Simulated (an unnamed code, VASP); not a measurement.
# Mo in VASP and in the unnamed code

Contents of INCAR:

```
PREC     = Accurate       # precision mode
ENCUT    = 520            # plane-wave cutoff, eV
EDIFF    = 1E-7           # SCF threshold, eV
ISMEAR   = -1             # smearing method
SIGMA    = 0.08           # smearing width, eV
LREAL    = F              # projectors in reciprocal space
LASPH    = T              # aspherical terms in the spheres
NELM     = 100            # most SCF steps
ALGO     = Normal         # electronic algorithm
ISIF     = 2              # what is computed and relaxed
LWAVE    = F              # write WAVECAR
LCHARG   = T              # write CHGCAR
GGA      = PE             # functional
LELF     = T              # ELF
LVHAR    = T            
NBANDS   = 36             # bands
```

KPOINTS

```
Automatic mesh
0
Gamma
  12 12 1
```

Contents of POSCAR:

```
Mo
1.0
    3.1607300689      0.0000000000      0.0000000000
    0.0000000000      3.1607300689      0.0000000000
    0.0000000000      0.0000000000     20.7411000000
Mo
4
Direct
    0.2500000000      0.2500000000      0.3936508042
    0.7500000000      0.7500000000      0.4584867910
    0.2500000000      0.2500000000      0.5415132095
    0.7500000000      0.7500000000      0.6063491948
```

Input for the unnamed code:

```yaml
crystal:
  lattice:
    - [3.1607300689, 0.0, 0.0]
    - [0.0, 3.1607300689, 0.0]
    - [0.0, 0.0, 20.7411]
  atoms:
    - { symbol: Mo, position: [0.25, 0.25, 0.3936508042] }
    - { symbol: Mo, position: [0.75, 0.75, 0.458486791] }
    - { symbol: Mo, position: [0.25, 0.25, 0.5415132095] }
    - { symbol: Mo, position: [0.75, 0.75, 0.6063491948] }
kpoints:
  mp_grid: { grid: [12, 12, 1] }
scf:
  occupations: { method: fermi_dirac, width: 0.08 }
hamiltonian:
  xc: pbe
  pseudopotentials: { kind: paw }
output:
  forces: true
  stress: true
  eigenvalues: true
  core_levels:
    shells: { Mo: ["3d"] }
    counted_from: fermi_level
    add_spin: false
```

Alike in both runs: task single point; functional PBE; k mesh 12 × 12 × 1; occupations fermi-dirac, width 0.08 eV; no spin polarisation.

|  | VASP | unnamed code |
| --- | --- | --- |
| version | VASP 6.6.1 | unnamed code |
| potentials or method | VASP PAW PBE potentials, release 64 (Mo_sv) | PAW with the unnamed code's default frozen-core files, scalar-relativistic |
| plane-wave cutoff (eV) | 520 | 420 |
| valence electrons in the cell | 56 | 56 |

The unnamed code gave:

* rms of the force components (eV/Å): 0.000

Estimate VASP's values.

rms of the force components (eV/Å): 0.018.

Atom by atom the forces differ by 0.018 eV/Å (rms over components). The functional is the same, so the differences come from potentials, cutoffs and numerics.

Run times:

- unnamed code: 47 s of wall time on 1 thread of an Intel Xeon Platinum 8375C (Ice Lake), started by `dft run input.yaml --threads 1 --pin off --max-ram 3584MiB --backend cpu --events-out ev --progress --plain --runs-dir out`.

Each run was timed once on a host shared with other jobs, which can slow it. A run may also have computed things that aren't shown. The unnamed code was a development build. These times show the scale of the cost.
